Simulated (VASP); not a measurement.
Write the native input for VASP 6.6.1 that does the following.

* Task: single point
* Functional: PBE
* Potentials or basis: VASP PAW PBE potentials, release 64 (Si, C)
* Cutoff: 520 eV
* k mesh: 6 × 6 × 1
* Occupations: gaussian, width 0.1 eV
* Spin: collinear spin
* Starting moments: [0.0, 0.0, 0.0, 0.0, 0.0, 0.0, 1.0, 1.0, 1.0, 1.0] μB
* Dipole correction: no
* Further INCAR settings: ALGO = Normal; EDIFF = 1e-07; NBANDS = 35

The structure of Si3C2 lies in POSCAR:

```
Si3C2
1.0
    2.7040217200      0.0000000000      0.0000000000
   -1.3520108600      2.3417515000      0.0000000000
    0.0000000000      0.0000000000     22.4935825300
Si C
6 4
Direct
    0.3333333300      0.6666666700      0.2500000000
    0.3333333300      0.6666666700      0.6500000000
    0.3333333300      0.6666666700      0.8500000000
    0.6666666700      0.3333333300      0.1500000000
    0.6666666700      0.3333333300      0.3500000000
    0.6666666700      0.3333333300      0.7500000000
    0.3333333300      0.6666666700      0.0500000000
    0.3333333300      0.6666666700      0.4500000000
    0.6666666700      0.3333333300      0.5500000000
    0.6666666700      0.3333333300      0.9500000000
```

The input as run:

INCAR

```
SYSTEM = Si3C2
ALGO = Normal
EDIFF = 1E-7
ENCUT = 520
GGA = PE
ISIF = 2
ISMEAR = 0
ISPIN = 2
LASPH = .True.
LCHARG = .False.
LORBIT = 11
LREAL = .False.
LWAVE = .False.
MAGMOM = 0 0 0 0 0 0 1 1 1 1
NBANDS = 35
NELM = 150
PREC = Accurate
SIGMA = 0.1
```

KPOINTS

```
k-points
0
Gamma
  6 6 1
  0 0 0
```

Potentials or basis: VASP PAW PBE potentials, release 64 (Si, C).

Run with:

```bash
$ cat potpaw_PBE.64/Si/POTCAR potpaw_PBE.64/C/POTCAR > POTCAR
$ mpirun -np 1 vasp_std > vasp.out
```

Results of the run:

```yaml
Pressure: -12.9 GPa
Largest_force: 1.301 eV/Å
Band_gap_on_the_k_mesh: zero (filled and empty bands overlap)
Net_moment: 0.00 μB per cell
Valence_electrons_inside_the_program's_atomic_spheres: Si 1.55, 1.50 (each value once); C 1.96
```

Caveat: the k points lie up to 0.45 Å⁻¹ apart, too coarse for converged energies and pressures of a metal; forces of over 1 eV/Å act on the atoms, so gaps and moduli don't describe the material at rest.

Wall time 2.2 min on 1 thread of Intel(R) Xeon(R) 6975P-C (Granite Rapids) (shared host), peak memory 0.31 GiB.
